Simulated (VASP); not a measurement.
Input of a VASP 6.6.1 run:

File INCAR:

```
SYSTEM = NbTe
AGGAC = 1.0
AGGAX = 1.0
ALDAC = 0.0
ALDAX = 1.0
ALGO = Normal
EDIFF = 1E-6
EDIFFG = -0.01
ENCUT = 600
GGA = B5
IBRION = 2
ISIF = 3
ISMEAR = -1
IVDW = 12
LASPH = .TRUE.
LCHARG = .FALSE.
LREAL = .FALSE.
LWAVE = .FALSE.
NELM = 80
NSW = 60
PREC = Accurate
SIGMA = 0.05
VDW_A1 = 0.4298
VDW_A2 = 4.2359
VDW_S6 = 1.0
VDW_S8 = 2.6996
```

KPOINTS

```
k-points
0
G
  8 8 7
  0 0 0
```

Contents of POSCAR:

```
NbTe
1.0
    3.7029743866      0.0000000000      0.0000000000
   -1.8514871933      3.2068698884      0.0000000000
    0.0000000000      0.0000000000      3.6942110000
Te Nb
1 1
Direct
    0.6666666667      0.3333333333      0.0000000000
    0.0000000000      0.0000000000      0.5000000000
```

Potentials or basis: VASP PAW PBE potentials, release 64 (Te, Nb_sv).

Run with:

```bash
$ cat potpaw_PBE.64/Te/POTCAR potpaw_PBE.64/Nb_sv/POTCAR > POTCAR
$ mpirun -np 1 vasp_std > vasp.out
```

Problem. Estimate the dispersion energy per atom.

Solution. -1.565 eV.

Problem. Estimate the band gap on the k mesh.

Solution. Zero (an odd number of electrons rules out a gap without spin polarisation).

Problem. Estimate the relaxed cell.

Solution. a = 3.630 Å, b = 3.630 Å, c = 3.688 Å, α = 90.00°, β = 90.00°, γ = 120.00°.

The path:
| step | energy change (eV) | largest force (eV/Å) | pressure (GPa) | volume (Å³) |
| --- | --- | --- | --- | --- |
| 1 | 0.0000 | 0.0000 | -4.46 | 43.87 |
| 2 | 0.0214 | 0.0000 | 7.41 | 40.10 |
| 3 | -0.0242 | 0.0000 | 0.00 | 42.22 |
| 4 | -0.0242 | 0.0000 | 0.06 | 42.19 |
| 5 | -0.0263 | 0.0000 | 0.08 | 42.12 |
| 6 | -0.0266 | 0.0000 | 0.07 | 42.10 |
| 7 | -0.0266 | 0.0000 | 0.05 | 42.09 |
| 8 | -0.0266 | 0.0000 | 0.04 | 42.08 |

Caveat: the dispersion term is far too large for a dense solid, which distorts pressure and volume; the PAW data sets were made with another functional, which shifts forces and pressure a little; spin-orbit coupling is left out, which moves the levels of the heavy elements; an odd number of electrons without spin polarisation forces a metal; a magnetic or distorted state may lie lower.

Cost: the BLYP+D3(BJ) cell relaxation behind this (2 atoms in its input) took 2.3 min on one MPI rank of AMD EPYC 9R45 (Zen 5). The host was shared with other jobs.
